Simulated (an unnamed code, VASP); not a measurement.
Sr2Hf2W: VASP beside the unnamed code

```
CELL_PARAMETERS angstrom
3.80241 0.00000 0.00000
-1.90120 3.29298 0.00000
0.00000 0.00000 13.91246
ATOMIC_POSITIONS crystal
Sr 0.00000 0.00000 0.00000
Sr 0.33333 0.66667 0.74258
Hf 0.00000 0.00000 0.35156
Hf 0.66667 0.33333 0.52548
W 0.33333 0.66667 0.19837
```

Alike in both runs: task single point; functional PBE; k mesh 6 × 6 × 2; occupations gaussian, width 0.1 eV; no spin polarisation.

|  | VASP | unnamed code |
| --- | --- | --- |
| version | VASP 6.6.1 | unnamed code |
| potentials or method | VASP PAW PBE potentials, release 64 (Sr_sv, Hf_pv, W_sv) | scalar-relativistic, plane waves, PAW |
| plane-wave cutoff (eV) | 520 | 420 |
| valence electrons in the cell | 54 | 86 |

|  | VASP | unnamed code | unnamed code less VASP |
| --- | --- | --- | --- |
| gap on the k mesh at the Fermi level (eV) | none | none | - |
| pressure (GPa) | -9.4 | -9.3 | +0.09 |
| traceless stress, the component that is largest in VASP (GPa) | 0.98 | 1.01 | +0.028 |
| rms of the force components (eV/Å) | 0.720 | 0.715 | -0.0054 |

Atom by atom the forces differ by 0.010 eV/Å (rms over components). A gap of «none» marks a metal or a gap that the smearing closes. VASP's potentials hold 54 valence electrons a cell and the unnamed code's 86, so a difference there can come from the potentials and not from the codes.

Neither program's run includes spin-orbit coupling.

Cost of the runs:

- unnamed code: 13 s of wall time on 1 thread of an Arm Neoverse V2, started by `dft run input.yaml --threads 1 --pin off --max-ram 2560MiB --backend cpu --events-out ev --progress --plain --runs-dir out`.

Each time is that of a single run on a host shared with other jobs, which can slow it. A run may also have computed things that aren't shown. The unnamed code was a development build.
